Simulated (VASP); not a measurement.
# ZnO (P6_3mc) in VASP: notebook, part 2 of 2

VASP 6.6.1. Earlier steps stand in the parts before.

## 3. Elastic constants, LDA

The input, INCAR:

```
PREC     = Accurate       # precision mode
ENCUT    = 800            # plane-wave cutoff, eV
EDIFF    = 1E-8           # SCF threshold, eV
ISMEAR   = 0              # smearing method
SIGMA    = 0.01           # smearing width, eV
LREAL    = False          # projectors in reciprocal space
LASPH    = True           # aspherical terms in the spheres
NELM     = 120            # most SCF steps
ALGO     = Normal         # electronic algorithm
ISIF     = 3              # what is computed and relaxed
LWAVE    = False          # write WAVECAR
LCHARG   = True           # write CHGCAR
NBANDS   = 26             # bands
IBRION   = 6              # ionic algorithm
NFREE    = 2            
POTIM    = 0.015          # step
NSW      = 1              # ionic steps
GGA_COMPAT= False        
KPAR     = 8
```

The input, KPOINTS:

```
Automatic mesh
0
Gamma
  12 12 6
```

The input, POSCAR:

```
ZnO
1.0
    3.1868477254      0.0000000000      0.0000000000
   -1.5934238627      2.7598910882      0.0000000000
    0.0000000000      0.0000000000      5.1528337936
Zn O
2 2
Direct
    0.3333333333      0.6666666667      0.5003194643
    0.6666666667      0.3333333333      0.0003194643
    0.6666666667      0.3333333333      0.3786905357
    0.3333333333      0.6666666667      0.8786905357
```

Potentials or basis: VASP PAW LDA potentials, release 64 (Zn, O).

Launch:

```console
$ cat potpaw_LDA.64/Zn/POTCAR potpaw_LDA.64/O/POTCAR > POTCAR
$ mpirun -np 8 vasp_std > vasp.out
```

OUTCAR:

```text
PREC = Accurate
   ENCUT = 800
   EDIFF = 1E-8
   ISMEAR = 0
   LREAL = False
   LASPH = True
   NELM = 120
   ISIF = 3
   IBRION = 6
   NFREE = 2
   POTIM = 0.015
   NSW = 1

 ion  position               nearest neighbor table
   1  0.333  0.667  0.500-   3 1.94   3 1.94   3 1.94   4 1.95
   2  0.667  0.333  0.000-   4 1.94   4 1.94   4 1.94   3 1.95
   3  0.667  0.333  0.379-   1 1.94   1 1.94   1 1.94   2 1.95
   4  0.333  0.667  0.879-   2 1.94   2 1.94   2 1.94   1 1.95

  LATTYP: Found a hexagonal cell.
 ALAT       =     3.1868477254
 C/A-ratio  =     1.6169061837

  Lattice vectors:

 A1 = (   3.1868477254,   0.0000000000,   0.0000000000)
 A2 = (  -1.5934238627,   2.7598910882,   0.0000000000)
 A3 = (   0.0000000000,   0.0000000000,   5.1528337936)

Analysis of symmetry for initial positions (statically):
=====================================================================
 Subroutine PRICEL returns:
 Original cell was already a primitive cell.

 Routine SETGRP: Setting up the symmetry group for a
 hexagonal supercell.

 Subroutine GETGRP returns: Found 12 space group operations
 (whereof  6 operations were pure point group operations)
 out of a pool of 24 trial point group operations.

The static configuration has the point symmetry C_3v.
[... 1084 lines left out ...]
  external PRESSURE =      13.0073718 kB  Pullay stress =       0.0000000 kB
[... 19 lines left out ...]
  FREE ENERGIE OF THE ION-ELECTRON SYSTEM (eV)
  ---------------------------------------------------
  free  energy   TOTEN  =       -21.1697688523 eV

  energy  without entropy=      -21.1697688523  energy(sigma->0) =      -21.16976885

 INTERNAL STRAIN TENSORS FROM STRAINED CELLS
 ============================================

 INTERNAL STRAIN TENSOR FOR ION    1 for displacements in x,y,z  (eV/Angst):
          X           Y           Z          XY          YZ          ZX
  --------------------------------------------------------------------------------
  x     0.00000     0.00000     0.00000    -8.28112     0.00000    -5.29030
  y    -8.31636     8.34232     0.00000    -0.00004    -5.28669    -0.00009
  z    -5.37932    -5.38539    10.53198     0.00023    -0.00031    -0.00003

 INTERNAL STRAIN TENSORS FROM DISPLACED ATOMS
 ============================================

 INTERNAL STRAIN TENSOR FOR ION    1 for displacements in x,y,z  (eV/Angst):
          X           Y           Z          XY          YZ          ZX
  --------------------------------------------------------------------------------
  x    -0.00000    -0.00000     0.00000    -8.29286    -0.00000    -5.28313
  y    -8.29286     8.29286     0.00000     0.00000    -5.28313     0.00000
  z    -5.35275    -5.35275    10.47205     0.00000     0.00000     0.00000

 INTERNAL STRAIN TENSOR FOR ION    4 for displacements in x,y,z  (eV/Angst):
          X           Y           Z          XY          YZ          ZX
  --------------------------------------------------------------------------------
  x     0.00000     0.00000     0.00000    -9.28175     0.00000     5.29131
  y    -9.28175     9.28175     0.00000     0.00000     5.29131    -0.00000
  z     5.37771     5.37771   -10.46746     0.00000     0.00000     0.00000

 Eigenvectors and eigenvalues of the dynamical matrix
 ----------------------------------------------------

   1 f  =   16.826921 THz   105.726663 2PiTHz  561.285670 cm-1    69.590522 meV
             X         Y         Z           dx          dy          dz
     -0.000000  1.839927  2.578063    -0.000000   -0.000000   -0.100625
      1.593424  0.919964  0.001646     0.000000    0.000000    0.100625
      1.593424  0.919964  1.951329     0.000000    0.000000   -0.699910
     -0.000000  1.839927  4.527746    -0.000000   -0.000000    0.699910
[... 71 lines left out ...]
  12 f/i=    0.002846 THz     0.017881 2PiTHz    0.094925 cm-1     0.011769 meV
             X         Y         Z           dx          dy          dz
     -0.000000  1.839927  2.578063     0.000000   -0.000000    0.633878
      1.593424  0.919964  0.001646     0.000000   -0.000000    0.633878
      1.593424  0.919964  1.951329     0.000000   -0.000000    0.313366
     -0.000000  1.839927  4.527746     0.000000   -0.000000    0.313366

--------------------------------------------------------------------------------------------------------

 ELASTIC MODULI CONTR FROM IONIC RELAXATION (kBar)
 Direction    XX          YY          ZZ          XY          YZ          ZX
 --------------------------------------------------------------------------------
 XX        -876.6339    341.5013    522.1305      0.0000      0.0000      0.0000
 YY         341.5013   -876.6339    522.1305     -0.0000     -0.0000     -0.0000
 ZZ         522.1305    522.1305  -1018.8887      0.0000      0.0000      0.0000
 XY           0.0000     -0.0000      0.0000   -609.0676     -0.0000      0.0000
 YZ          -0.0000      0.0000      0.0000     -0.0000   -237.5942      0.0000
 ZX           0.0000     -0.0000      0.0000      0.0000      0.0000   -237.5941
 --------------------------------------------------------------------------------

 TOTAL ELASTIC MODULI (kBar)
 Direction    XX          YY          ZZ          XY          YZ          ZX
 --------------------------------------------------------------------------------
 XX        2247.2296   1442.2974   1295.6480      0.0000      0.0000      0.0000
 YY        1442.2974   2247.2296   1295.6480     -0.0000     -0.0000     -0.0000
 ZZ        1295.6480   1295.6480   2435.1245      0.0000      0.0000      0.0000
 XY           0.0000     -0.0000      0.0000    402.4661     -0.0000      0.0000
 YZ          -0.0000      0.0000      0.0000     -0.0000    373.2308      0.0000
 ZX           0.0000     -0.0000      0.0000      0.0000      0.0000    373.2309
 --------------------------------------------------------------------------------
```

OSZICAR:

```text
N       E                     dE             d eps       ncg     rms          rms(c)
DAV:   1     0.353060691544E+03    0.35306E+03   -0.23403E+04  4000   0.273E+03
DAV:   2     0.165276039606E+02   -0.33653E+03   -0.31538E+03  4048   0.511E+02
[... 262 lines left out ...]
DAV:   4    -0.211697623811E+02    0.81787E-04   -0.48014E-04  7492   0.595E-01    0.216E-02
DAV:   5    -0.211697700377E+02   -0.76567E-05   -0.19161E-04  5506   0.231E-01    0.235E-02
DAV:   6    -0.211697693564E+02    0.68139E-06   -0.97947E-06  5920   0.397E-02    0.957E-03
DAV:   7    -0.211697688526E+02    0.50379E-06   -0.21902E-06  6932   0.218E-02    0.233E-03
DAV:   8    -0.211697688504E+02    0.21464E-08   -0.44907E-07  6130   0.142E-02    0.721E-04
DAV:   9    -0.211697688523E+02   -0.18854E-08   -0.54636E-08  5244   0.218E-03
  21 F= -.21169769E+02 E0= -.21169769E+02  d E =-.888116E-96
```

Run time: 10 min. Hardware: 8 MPI ranks of Intel Xeon 6975P-C (Granite Rapids), shared host; peak memory 1.3 GiB.

What came out:

```
Voigt bulk modulus                                      : 168 GPa
Highest phonon frequency at Γ, LO-TO splitting left out : 561 cm⁻¹
```

Phonon frequencies in cm⁻¹ (negative: imaginary):
| q point | frequencies |
| --- | --- |
| (0.000, 0.000, 0.000) | 0 0 0 88 88 264 401 420 420 452 452 561 |

Elastic tensor in Voigt notation (GPa, in the Cartesian axes of the cell as first typed):
```
226 146 131   0   0   0
146 226 131   0   0   0
131 131 245   0   0   0
  0   0   0  37   0   0
  0   0   0   0  37   0
  0   0   0   0   0  40
```

Clamped-ion elastic tensor (GPa):
```
314 111  79   0   0   0
111 314  79   0   0   0
 79  79 347   0   0   0
  0   0   0  61   0   0
  0   0   0   0  61   0
  0   0   0   0   0 101
```

On the elastic constants: the cell is under a pressure of 1.3 GPa, the mean of the first three numbers on the first "in kB" line of OUTCAR. By convention, VASP's IBRION = 6 tables give the curvature of the energy in logarithmic strain, while the moduli and stability follow from the slopes of stress against strain. In a stressed cell the two differ by the pressure in the nine constants of the upper-left block (C11, C12, …, C33). So 1.3 GPa was added to those nine, and the others, such as C44, are unchanged. That makes C11 226 GPa in place of 225, and the Voigt bulk modulus 168 GPa in place of 167. The table in the OUTCAR excerpt is as VASP printed it.

Caveat: the cell is under stress, which shifts elastic constants.
